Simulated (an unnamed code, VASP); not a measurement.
**Two plane-wave programs on Si**

INCAR

```
SYSTEM = Si
PREC = Accurate ; ENCUT = 520
EDIFF = 1E-6 ; ISMEAR = -1
SIGMA = 0.02 ; LREAL = .False.
LASPH = .True. ; NELM = 80
ALGO = Normal ; ISIF = 2
LWAVE = .False. ; LCHARG = .False.
GGA = PE ; NBANDS = 16
```

File KPOINTS:

```
Automatic mesh
0
Gamma
  12 12 4
  0 0 0
```

Contents of POSCAR:

```
Si
1.0
    3.8321296558      0.0000000000      0.0000000000
   -1.9160648279      3.3187216325      0.0000000000
    0.0000000000      0.0000000000      6.3412164343
Si
4
Direct
    0.3333333333      0.6666666667      0.0005609359
    0.6666666667      0.3333333333      0.5005609359
    0.3333333333      0.6666666667      0.3744390641
    0.6666666667      0.3333333333      0.8744390641
```

Input for the unnamed code:

```yaml
crystal:
  lattice:
    - [3.8321296558, 0.0, 0.0]
    - [-1.9160648279, 3.3187216325, 0.0]
    - [0.0, 0.0, 6.3412164343]
  atoms:
    - { symbol: Si, position: [0.3333333333, 0.6666666667, 0.0005609359] }
    - { symbol: Si, position: [0.6666666667, 0.3333333333, 0.5005609359] }
    - { symbol: Si, position: [0.3333333333, 0.6666666667, 0.3744390641] }
    - { symbol: Si, position: [0.6666666667, 0.3333333333, 0.8744390641] }
kpoints:
  mp_grid: { grid: [12, 12, 4] }
  band_path:
    path:
      - [[0.0, 0.0, 0.0], [0.5, 1.624415001083e-17, -7.878880671241e-36], [0.3333333333333, 0.3333333333333, -1.140758890824e-34], [0.0, 0.0, 0.0], [5.9047862251e-52, 2.379862013645e-51, 0.5], [0.5, 1.624415001083e-17, 0.5], [0.3333333333333, 0.3333333333333, 0.5], [5.9047862251e-52, 2.379862013645e-51, 0.5]]
      - [[0.5, 1.624415001083e-17, 0.5], [0.5, 1.624415001083e-17, -7.878880671241e-36]]
      - [[0.3333333333333, 0.3333333333333, 0.5], [0.3333333333333, 0.3333333333333, -1.140758890824e-34]]
    npoints: 10
hamiltonian:
  xc: pbe
scf:
  occupations: { method: fermi_dirac, width: 0.02 }
  n_extra_bands: 5
output:
  forces: true
  stress: true
  eigenvalues: true
```

Alike in both runs: task single point; functional PBE; k mesh 12 × 12 × 4; occupations fermi-dirac, width 0.02 eV; no spin polarisation.

|  | VASP | unnamed code |
| --- | --- | --- |
| version | VASP 6.6.1 | unnamed code |
| potentials or method | VASP PAW PBE potentials, release 64 (Si) | plane waves, PAW |
| plane-wave cutoff (eV) | 520 | 420 |
| valence electrons in the cell | 16 | 16 |

The unnamed code gave:

| Property | Result |
| --- | --- |
| pressure (GPa) | 1.3 |
| traceless stress, the component that is largest in VASP (GPa) | -0.12 |

Which values does VASP return?

Pressure (GPa): 1.2; traceless stress, the component that is largest in VASP (GPa): -0.13.

Time and hardware:

- unnamed code: 0.72 s of wall time on 4 threads of an AMD EPYC 9R45 (Zen 5), started by `dft run input.yaml --threads 4 --pin off --max-ram 7372MiB --backend cpu --events-out ev --progress --plain --runs-dir out`.

Each time is that of a single run on a host shared with other jobs, which can slow it. A time includes anything else that the run computed. The unnamed code was a development build.
